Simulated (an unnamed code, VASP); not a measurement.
Al4Ru3Rh in VASP and in the unnamed code

INCAR

```
PREC     = Accurate       # precision mode
ENCUT    = 520            # plane-wave cutoff, eV
EDIFF    = 1E-6           # SCF threshold, eV
ISMEAR   = -1             # smearing method
SIGMA    = 0.1            # smearing width, eV
LREAL    = F              # projectors in reciprocal space
LASPH    = T              # aspherical terms in the spheres
NELM     = 80             # most SCF steps
ALGO     = Normal         # electronic algorithm
ISIF     = 2              # what is computed and relaxed
LWAVE    = F              # write WAVECAR
LCHARG   = F              # write CHGCAR
LDIPOL   = T            
IDIPOL   = 3            
DIPOL    = 0.5 0.5 0.500
GGA      = PE             # functional
NBANDS   = 44             # bands
```

File KPOINTS:

```
regular mesh
0
Gamma
  12 9 1
```

File POSCAR:

```
Al4Ru3Rh
1.0
    3.0043569640      0.0000000000      0.0000000000
    0.0000000000      4.2488023647      0.0000000000
    0.0000000000      0.0000000000     22.3732000000
Ru Al Rh
3 4 1
Direct
    0.7500000000      0.0000000000      0.3588828326
    0.7500000000      0.0000000000      0.5469536590
    0.7500000000      0.5000000000      0.6411171548
    0.2500000000      0.5000000000      0.3582529249
    0.2500000000      0.0000000000      0.4529475953
    0.2500000000      0.5000000000      0.5470523723
    0.2500000000      0.0000000000      0.6417471402
    0.7500000000      0.5000000000      0.4530463199
```

Input for the unnamed code:

```yaml
crystal:
  lattice:
    - [3.004356964, 0.0, 0.0]
    - [0.0, 4.2488023647, 0.0]
    - [0.0, 0.0, 22.3732]
  atoms:
    - { symbol: Ru, position: [0.75, 0.0, 0.3588828326] }
    - { symbol: Al, position: [0.25, 0.5, 0.3582529249] }
    - { symbol: Rh, position: [0.75, 0.5, 0.4530463199] }
    - { symbol: Al, position: [0.25, 0.0, 0.4529475953] }
    - { symbol: Ru, position: [0.75, 0.0, 0.546953659] }
    - { symbol: Al, position: [0.25, 0.5, 0.5470523723] }
    - { symbol: Ru, position: [0.75, 0.5, 0.6411171548] }
    - { symbol: Al, position: [0.25, 0.0, 0.6417471402] }
kpoints:
  mp_grid: { grid: [12, 9, 1] }
scf:
  occupations: { method: fermi_dirac, width: 0.1 }
hamiltonian:
  xc: pbe
  pseudopotentials: { kind: all_electron, lapw: { basis_error: 0.001 } }
output:
  forces: true
  stress: true
  eigenvalues: true
efield:
  axis: 3
  amplitude: 0
  dipole_correction: true
```

Alike in both runs: task single point; functional PBE; k mesh 12 × 9 × 1; occupations fermi-dirac, width 0.1 eV; no spin polarisation.

```csv
,VASP,unnamed code
version,VASP 6.6.1,unnamed code
potentials or method,"VASP PAW PBE potentials, release 64 (Ru_pv, Al, Rh_pv), cutoff 520 eV","all-electron LAPW, scalar-relativistic"
```

```tsv
	VASP	unnamed code	unnamed code less VASP
rms of the force components (eV/Å)	0.099	0.101	+0.0014
```

The unnamed code ran all-electron here, and VASP with PAW potentials.

How long it took:

|  | VASP | unnamed code |
| --- | --- | --- |
| wall time | not given | 252 s |
| run on | 1 core | 3 threads |
| processor | virtual AMD Turin | Arm Neoverse V1 |
| launch command | `mpirun -np 1 vasp_std > vasp.out` | `dft run input.yaml --threads 3 --pin off --max-ram 8192MiB --backend cpu --events-out ev --progress --plain --runs-dir out` |

Each time is that of a single run on a host shared with other jobs, which can slow it. A time includes anything else that the run computed. The unnamed code was a development build. These times show the scale of the cost.
